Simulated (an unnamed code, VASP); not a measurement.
## Si: VASP beside the unnamed code

```xyz
8
Lattice="-3.3262 3.3262 3.0694 3.3262 -3.3262 3.0694 3.3262 3.3262 -3.0694" Properties=species:S:1:pos:R:3 pbc="T T T"
Si    0.6747    0.6747    0.6226
Si   -0.6747    2.6514    0.6226
Si    0.6747   -0.6747    2.4468
Si    2.6514    0.6747   -0.6226
Si    2.6514    2.6514    2.4468
Si    0.6747    4.0009   -0.6226
Si   -0.6747    0.6747    3.6920
Si    4.0009   -0.6747    0.6226
```

Alike in both runs: task single point; functional PBE; k mesh 10 × 10 × 10; occupations gaussian, width 0.15 eV; no spin polarisation.

|  | VASP | unnamed code |
| --- | --- | --- |
| version | VASP 6.6.1 | unnamed code |
| potentials or method | VASP PAW PBE potentials, release 64 (Si) | scalar-relativistic, plane waves, PAW |
| plane-wave cutoff (eV) | 520 | 420 |
| valence electrons in the cell | 32 | 32 |

VASP gave:

* gap on the k mesh at the Fermi level (eV): none
* pressure (GPa): 9.6
* traceless stress, the component that is largest in VASP (GPa): 8.35
* rms of the force components (eV/Å): 0.477

Task: Estimate the unnamed code's values.

Result: gap on the k mesh at the Fermi level (eV): none; pressure (GPa): 9.7; traceless stress, the component that is largest in VASP (GPa): 8.35; rms of the force components (eV/Å): 0.479.

Atom by atom the forces differ by 0.002 eV/Å (rms over components). A gap of «none» marks a metal or a gap that the smearing closes.

How long it took:

|  | VASP | unnamed code |
| --- | --- | --- |
| wall time | not given | 8.1 s |
| run on | 1 core | 4 threads |
| processor | AMD EPYC 9R45 (Zen 5) | Intel Xeon Platinum 8488C (Sapphire Rapids) |
| launch command | `mpirun -np 1 vasp_std > vasp.out` | `dft run input.yaml --threads 4 --pin off --max-ram 8192MiB --backend cpu --events-out ev --progress --plain --runs-dir out` |

Each time is that of a single run on a host shared with other jobs, which can slow it. A run may also have computed things that aren't shown. The unnamed code was a development build. These times show the scale of the cost.
